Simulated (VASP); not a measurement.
# TaN (Fmmm) in VASP: a series of runs

The runs below take TaN through single point, with PBEsol.

Everything below comes from runs of VASP 6.6.1. Logs are shortened: lines on timing, memory, paths and dates and some standing lists are left out, and cuts for length are marked.

**1. The cell of the first run**

Symmetry: Fmmm, No. 69, orthorhombic system. The conventional cell has a = 4.031 Å, b = 4.358 Å, c = 4.685 Å, α = 90.00°, β = 90.00°, γ = 90.00°. Within 2.7 Å of Ta (site symmetry mmm) lie 6 N at 2.02 to 2.34 Å. Within 2.7 Å of N (site symmetry mmm) lie 6 Ta at 2.02 to 2.34 Å.

**2. Single point, PBEsol (strain +0.0750 x Voigt [1, -1, 0, 0, 0, 0])**

Input file INCAR:

```
SYSTEM = TaN
ALGO = Normal ; EDIFF = 1E-6
ENCUT = 520 ; GGA = PS
ISIF = 2 ; ISMEAR = 0
LASPH = .True. ; LCHARG = .False.
LREAL = .False. ; LWAVE = .False.
NBANDS = 15 ; NELM = 100
PREC = Accurate ; SIGMA = 0.15
```

Input file KPOINTS:

```
k-points
0
Gamma
  18 18 18
  0 0 0
```

Input file POSCAR:

```
TaN
1.0
    0.0000000000      2.0155750000      2.1790000000
    2.3424250000      0.0000000000      2.1790000000
    2.3424250000      2.0155750000      0.0000000000
Ta N
1 1
Direct
    0.5000000000      0.5000000000      0.5000000000
    0.0000000000      0.0000000000      0.0000000000
```

Potentials or basis: VASP PAW PBE potentials, release 64 (Ta_pv, N).

Started as:

```
$ cat potpaw_PBE.64/Ta_pv/POTCAR potpaw_PBE.64/N/POTCAR > POTCAR
$ mpirun -np 1 vasp_std > vasp.out
```

OUTCAR:

```text
SYSTEM = TaN
   EDIFF = 1E-6
   ENCUT = 520
   GGA = PS
   ISIF = 2
   ISMEAR = 0
   LASPH = .True.
   LREAL = .False.
   NELM = 100
   PREC = Accurate

 ion  position               nearest neighbor table
   1  0.500  0.500  0.500-   2 2.02   2 2.02   2 2.18   2 2.18   2 2.34   2 2.34
   2  0.000  0.000  0.000-   1 2.02   1 2.02   1 2.18   1 2.18   1 2.34   1 2.34

  LATTYP: Found a face centered orthorhombic cell.
 ALAT       =     4.0311500000
 B/A-ratio  =     1.0810810811
 C/A-ratio  =     1.1621621622

  Lattice vectors:

 A1 = (  -2.3424250000,   0.0000000000,  -2.1790000000)
 A2 = (  -2.3424250000,   2.0155750000,   0.0000000000)
 A3 = (   0.0000000000,   2.0155750000,  -2.1790000000)

Analysis of symmetry for initial positions (statically):
=====================================================================
 Subroutine PRICEL returns:
 Original cell was already a primitive cell.

 Routine SETGRP: Setting up the symmetry group for a
 face centered orthorhombic supercell.

 Subroutine GETGRP returns: Found  8 space group operations
 (whereof  8 operations were pure point group operations)
 out of a pool of  8 trial point group operations.

The static configuration has the point symmetry D_2h.

Analysis of symmetry for dynamics (positions and initial velocities):
=====================================================================
 Subroutine PRICEL returns:
 Original cell was already a primitive cell.

 Routine SETGRP: Setting up the symmetry group for a
 face centered orthorhombic supercell.

 Subroutine GETGRP returns: Found  8 space group operations
 (whereof  8 operations were pure point group operations)
 out of a pool of  8 trial point group operations.

The dynamic configuration has the point symmetry D_2h.

 Subroutine INISYM returns: Found  8 space group operations
 (whereof  8 operations are pure point group operations),
 and found     1 'primitive' translations

----------------------------------------------------------------------------------------

                                     Primitive cell

  volume of cell :      20.5756

  direct lattice vectors                    reciprocal lattice vectors
     0.000000000  2.015575000  2.179000000    -0.213454006  0.248068169  0.229463056
     2.342425000  0.000000000  2.179000000     0.213454006 -0.248068169  0.229463056
     2.342425000  2.015575000  0.000000000     0.213454006  0.248068169 -0.229463056

  length of vectors
     2.968262721  3.199218011  3.090226118     0.399692036  0.399692036  0.399692036

  position of ions in fractional coordinates (direct lattice)
[... 85 lines left out ...]
   ISIF   =      2    stress and relaxation
   ISYM   =      2    0-nonsym 1-usesym 2-fastsym
   POTIM  = 0.5000    time-step for ionic-motion
   TEBEG  =    0.0;   TEEND  =   0.0 temperature during run
   PSTRESS=    0.0 pullay stress
   NELECT =      16.0000    total number of electrons
   NUPDOWN=      -1.0000    fix difference up-down
   EMIN   =  10.00;   EMAX   =-10.00  energy-range for DOS
   EFERMI =   0.00;   METHOD = LEGACY
   ISMEAR =     0;   SIGMA  =   0.15  broadening in eV -4-tet -1-fermi 0-gaus
   EFERMI_NEDOS =   21; number of points for ismear=-14 and -15
   IALGO  =     38    algorithm
   IMIX   =      4    mixing-type and parameters
     AMIX     =   0.40;   BMIX     =  1.00
     AMIX_MAG =   1.60;   BMIX_MAG =  1.00
  volume/ion in A,a.u.               =      10.29        69.43
  Fermi-wavevector in a.u.,A,eV,Ry     =   1.505443  2.844874 30.835664  2.266357
  Thomas-Fermi vector in A             =   2.616291
   LORBIT       =      0    0 simple, 1 ext, 2 COOP (PROOUT), +10 PAW based schemes
   GGA     = PS    functional components
   LHFCALC =     F    Hartree Fock is set to
   AEXX    =    0.0000 exact exchange contribution
   IVDW    =     0    specifies the selected vdW correction
   LEPSILON=     F    determine dielectric tensor
   LRPA    =     F    only Hartree local field effects (RPA)
 non-spin polarized calculation
 Gauss-broadening in eV      SIGMA  =   0.15
  energy-cutoff  :      520.00
  volume of cell :       20.58
 maximum number of plane-waves:       576
 NGX is ok and might be reduce to    24

 number of electron      15.9999999 magnetization

 Free energy of the ion-electron system (eV)
  ---------------------------------------------------
  ext. energy  EPLUGINS =         0.00000000
  ---------------------------------------------------
  free energy    TOTEN  =       -22.73506801 eV

  energy without entropy =      -22.72608901  energy(sigma->0) =      -22.73057851

 E-fermi :   9.6617     XC(G=0): -13.7423

 val. band max:        9.6566302211   @ k =   0.5000   0.1111   0.1667
 cond. band min:       9.6645584099   @ k =   0.2778  -0.3889   0.1667
 fundamental gap:      0.0079281888
 Fermi energy:         9.6617222827

 k-point     1 :       0.0000    0.0000    0.0000
  band No.  band energies     occupation
      1     -25.8507      2.00000
      2     -25.8476      2.00000
      3     -25.8081      2.00000
      4      -9.4118      2.00000
      5       5.5256      2.00000
      6       5.7425      2.00000
      7       6.3376      2.00000
      8       6.6563      2.00000
      9       7.6878      2.00000
     10       7.8901      2.00000
     11       8.5797      2.00000
     12       9.8178      0.14122
     13      13.8566      0.00000
     14      19.3476      0.00000
[... 401 lines left out ...]
      2     -25.9334      2.00000
      3     -25.8490      2.00000
      4      -7.9376      2.00000
      5       1.9557      2.00000
      6       3.0295      2.00000
      7       3.3775      2.00000
      8       8.8534      2.00000
      9       9.0479      2.00000
     10      10.0330      0.00046
     11      12.1821      0.00000
     12      12.6377      0.00000
     13      17.4639      0.00000
     14      22.2608      0.00000
     15      22.4774      0.00000

 [... further k-points ...]
[... 5 lines left out ...]
  --------------------------------------------------------------------------------------
  -------------------------------------------------------------------------------------
  Total       -1.8341557     10.3563207      0.5902869      0.0000000      0.0000000      0.0000000
  in kB     -142.8219273    806.4253858     45.9644240      0.0000000      0.0000000      0.0000000
  external PRESSURE =     236.5226275 kB  Pullay stress =       0.0000000 kB

 VOLUME and BASIS-vectors are now :
 -----------------------------------------------------------------------------
  energy-cutoff  :      520.00
  volume of cell :       20.58
      direct lattice vectors                 reciprocal lattice vectors
     0.000000000  2.015575000  2.179000000    -0.213454006  0.248068169  0.229463056
     2.342425000  0.000000000  2.179000000     0.213454006 -0.248068169  0.229463056
     2.342425000  2.015575000  0.000000000     0.213454006  0.248068169 -0.229463056

 POSITION                                       TOTAL-FORCE (eV/Angst)
 -----------------------------------------------------------------------------------
      2.34242      2.01558      2.17900         0.000000     -0.000000      0.000000
      0.00000      0.00000      0.00000         0.000000      0.000000      0.000000
 -----------------------------------------------------------------------------------
    total drift:                                0.000000     -0.000000     -0.000000

  FREE ENERGIE OF THE ION-ELECTRON SYSTEM (eV)
  ---------------------------------------------------
  free  energy   TOTEN  =       -22.7350680121 eV

  energy  without entropy=      -22.7260890136  energy(sigma->0) =      -22.73057851
```

Wall time 2.5 min (1 thread of Intel Xeon Platinum 8488C (Sapphire Rapids), shared host); peak memory 0.37 GiB.

What came out:

| Quantity | Value |
| --- | --- |
| Free energy | -22.7351 eV |
| Pressure | 23.7 GPa |
| Band gap on the k mesh | zero (bands 8 and 9 overlap by 3.80 eV) |

Caveat: the cell differs from its parent crystal (strain +0.0750 x Voigt [1, -1, 0, 0, 0, 0]); the stress differs along the axes, from -14 to 81 GPa; the PAW data sets were made with another functional, which shifts forces and pressure a little; spin-orbit coupling is left out, which moves the levels of the heavy elements.

**3. Single point, PBEsol (strain -0.0500 x Voigt [1, -1, 0, 0, 0, 0])**

Input file INCAR:

```
SYSTEM = TaN
  PREC = Accurate
  ENCUT = 520
  EDIFF = 1E-6
  ISMEAR = 0
  SIGMA = 0.15
  LREAL = .False.
  LASPH = .True.
  NELM = 80
  ALGO = Normal
  ISIF = 2
  LWAVE = .False.
  LCHARG = .True.
  GGA = PS
  LELF = .True.
  LVHAR = .True.
  NBANDS = 15
```

Input file KPOINTS:

```
Automatic mesh
0
Gamma
  18 18 18
  0 0 0
```

Input file POSCAR:

```
TaN
1.0
    0.0000000000      2.2879500000      2.1790000000
    2.0700500000      0.0000000000      2.1790000000
    2.0700500000      2.2879500000      0.0000000000
Ta N
1 1
Direct
    0.5000000000      0.5000000000      0.5000000000
    0.0000000000      0.0000000000      0.0000000000
```

Potentials or basis: VASP PAW PBE potentials, release 64 (Ta_pv, N).

Started as:

```
$ cat potpaw_PBE.64/Ta_pv/POTCAR potpaw_PBE.64/N/POTCAR > POTCAR
$ mpirun -np 1 vasp_std > vasp.out
```

Run time: 2.5 min. Hardware: 1 thread of Intel Xeon Platinum 8488C (Sapphire Rapids), shared host; peak memory 0.37 GiB.

It converged, with:

```
Free energy            : -22.9971 eV
Pressure               : 13.6 GPa
Band gap on the k mesh : zero (bands 8 and 9 overlap by 3.97 eV)
```

Stress tensor (GPa, compression positive):
```
 49.04   0.00   0.00
  0.00 -13.24   0.00
  0.00   0.00   4.95
```

Levels at points of the mesh, in eV from the Fermi level:
| k point | band 5 | band 6 | band 7 | band 8 | band 9 | band 10 | band 11 | band 12 |
| --- | --- | --- | --- | --- | --- | --- | --- | --- |
| (0.00, 0.00, 0.00) | -4.07 | -3.89 | -3.56 | -2.77 | -2.10 | -1.49 | -1.11 | 0.20 |
| (0.50, 0.00, 0.00) | -10.62 | -7.88 | -7.84 | 1.69 | 2.33 | 2.55 | 3.85 | 6.64 |
| (0.50, 0.50, 0.00) | -6.67 | -5.58 | -4.82 | -4.35 | 1.66 | 3.05 | 4.41 | 5.51 |
| (0.50, 0.00, 0.50) | -7.14 | -5.58 | -4.55 | -4.22 | 2.02 | 3.46 | 3.98 | 4.89 |
| (0.00, 0.50, 0.50) | -6.02 | -5.75 | -4.98 | -4.83 | 2.19 | 3.33 | 4.15 | 5.21 |

Caveat: the cell differs from its parent crystal (strain -0.0500 x Voigt [1, -1, 0, 0, 0, 0]); the stress differs along the axes, from -13 to 49 GPa; the PAW data sets were made with another functional, which shifts forces and pressure a little; spin-orbit coupling is left out, which moves the levels of the heavy elements.

**4. Single point, PBEsol (strain +0.0625 x Voigt [1, -1, 0, 0, 0, 0])**

Input file INCAR:

```
PREC = Accurate ; ENCUT = 520
EDIFF = 1E-6 ; ISMEAR = 0
SIGMA = 0.15 ; LREAL = False
LASPH = True ; NELM = 60
ALGO = Normal ; ISIF = 2
LWAVE = False ; LCHARG = False
GGA = PS ; NBANDS = 15
```

Input file KPOINTS:

```
regular mesh
0
Gamma
  18 18 18
```

Input file POSCAR:

```
TaN
1.0
    0.0000000000      2.0428125000      2.1790000000
    2.3151875000      0.0000000000      2.1790000000
    2.3151875000      2.0428125000      0.0000000000
Ta N
1 1
Direct
    0.5000000000      0.5000000000      0.5000000000
    0.0000000000      0.0000000000      0.0000000000
```

Started as:

```
$ cat potpaw_PBE.64/Ta_pv/POTCAR potpaw_PBE.64/N/POTCAR > POTCAR
$ mpirun -np 1 vasp_std > vasp.out
```

Run time: 2.3 min. Hardware: 1 thread of Intel Xeon Platinum 8488C (Sapphire Rapids), shared host; peak memory 0.37 GiB.

It converged, with:

| Quantity | Value |
| --- | --- |
| Free energy | -22.8807 eV |
| Pressure | 18.1 GPa |
| Band gap on the k mesh | zero (bands 8 and 9 overlap by 3.89 eV) |

Stress tensor (GPa, compression positive):
```
-13.90   0.00   0.00
  0.00  63.73   0.00
  0.00   0.00   4.56
```

Levels at points of the mesh, in eV from the Fermi level:
```csv
k point,band 6,band 7,band 8,band 9,band 10,band 11
"(0.00, 0.00, 0.00)",-3.90,-3.44,-2.89,-2.04,-1.44,-1.29
"(0.50, 0.00, 0.00)",-7.92,-7.87,1.65,2.48,2.72,3.84
"(0.50, 0.50, 0.00)",-5.52,-4.83,-4.22,1.46,2.88,4.58
"(0.50, 0.00, 0.50)",-5.75,-5.03,-4.87,2.21,3.22,4.28
"(0.00, 0.50, 0.50)",-5.54,-4.52,-4.07,1.94,3.42,4.02
```

Caveat: the cell differs from its parent crystal (strain +0.0625 x Voigt [1, -1, 0, 0, 0, 0]); the stress differs along the axes, from -14 to 64 GPa; the PAW data sets were made with another functional, which shifts forces and pressure a little; spin-orbit coupling is left out, which moves the levels of the heavy elements.

**5. Summary**

```tsv
cell	gap on the mesh (eV)	pressure (GPa)
a = 2.968, b = 3.199, c = 3.090 Å, angles 56.3, 63.7, 60.0°, 2 atoms	none	23.7
a = 3.160, b = 3.006, c = 3.085 Å, angles 62.5, 57.5, 60.0°, 2 atoms	none	13.6
a = 2.987, b = 3.179, c = 3.088 Å, angles 56.9, 63.1, 60.0°, 2 atoms	none	18.1
```

Alike in all rows: task single point; level PBEsol; potentials or basis VASP PAW PBE potentials, release 64 (Ta_pv, N); no spin polarisation; k mesh 18 × 18 × 18; cutoff (eV) 520; smearing gaussian 0.15 eV.

Caveats: the PAW data sets were made with another functional, which shifts forces and pressure a little; spin-orbit coupling is left out, which moves the levels of the heavy elements; the stress differs along the axes, from -14 to 81 GPa (at least some runs); the stress differs along the axes, from -13 to 49 GPa (at least some runs); the stress differs along the axes, from -14 to 64 GPa (at least some runs).

Absolute energies hang on the potentials; compare differences alone.
